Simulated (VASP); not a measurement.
# GaBSb2: single point with PBE

GaBSb2:

```
B Ga Sb
1.0
     2.01052    1.16078    6.66085
    -2.01052    1.16078    6.66085
     0.00000   -2.32155    6.66085
B Ga Sb
1 1 2
Direct
  0.99903 0.99903 0.99903
  0.49892 0.49892 0.49892
  0.36736 0.36736 0.36736
  0.88469 0.88469 0.88469
```

- Program: VASP 6.6.1
- Task: single point
- Functional: PBE
- Potentials or basis: VASP PAW PBE potentials, release 64 (B, Ga_d, Sb)
- Cutoff: 500 eV
- k mesh: 6 × 6 × 6
- Occupations: fermi-dirac, width 0.02 eV
- Spin: collinear spin, zero start
- Starting moments: [0.0, 0.0, 0.0, 0.0] μB

- Pressure: 1.9 GPa
- Largest force: 0.193 eV/Å
- Band gap on the k mesh: zero (filled and empty bands overlap)
- Net moment: 0.00 μB per cell
- Valence electrons inside the program's atomic spheres: B 1.61; Ga 11.77; Sb 2.42, 2.57

Forces in eV/Å, atoms in the order of the input:
```
B    0.000  0.000  0.110
Ga   0.000  0.000 -0.122
Sb   0.000  0.000 -0.181
Sb   0.000  0.000  0.193
```

Stress tensor (GPa, compression positive):
```
1.85 0.00 0.00
0.00 1.85 0.00
0.00 0.00 2.01
```

Levels at points of the mesh, in eV from the Fermi level:
Spin up:
| k point | band 11 | band 12 | band 13 | band 14 | band 15 | band 16 |
| --- | --- | --- | --- | --- | --- | --- |
| (0.00, 0.00, 0.00) | -0.56 | -0.18 | 0.13 | 0.13 | 1.27 | 2.16 |
| (0.50, 0.00, 0.00) | -3.97 | -3.23 | -2.02 | 0.76 | 1.94 | 3.40 |
| (0.50, 0.50, 0.00) | -3.47 | -1.81 | -1.42 | 0.20 | 0.39 | 0.98 |
| (0.50, 0.50, 0.50) | -1.84 | -0.38 | -0.38 | 0.03 | 2.00 | 2.82 |
Spin down:
```
           k point  band 11  band 12  band 13  band 14  band 15  band 16
(0.00, 0.00, 0.00)    -0.56    -0.18     0.13     0.13     1.27     2.16
(0.50, 0.00, 0.00)    -3.97    -3.23    -2.02     0.76     1.94     3.40
(0.50, 0.50, 0.00)    -3.47    -1.81    -1.42     0.20     0.39     0.98
(0.50, 0.50, 0.50)    -1.84    -0.38    -0.38     0.03     2.00     2.82
```

It took 6 min on 1 thread of Intel(R) Xeon(R) Platinum 8488C (Sapphire Rapids), on a shared host, peak memory 0.55 GiB.

Caveat: semilocal functionals underestimate gaps, so a narrow gap can read as zero; spin-orbit coupling is left out, which moves the levels of the heavy elements.
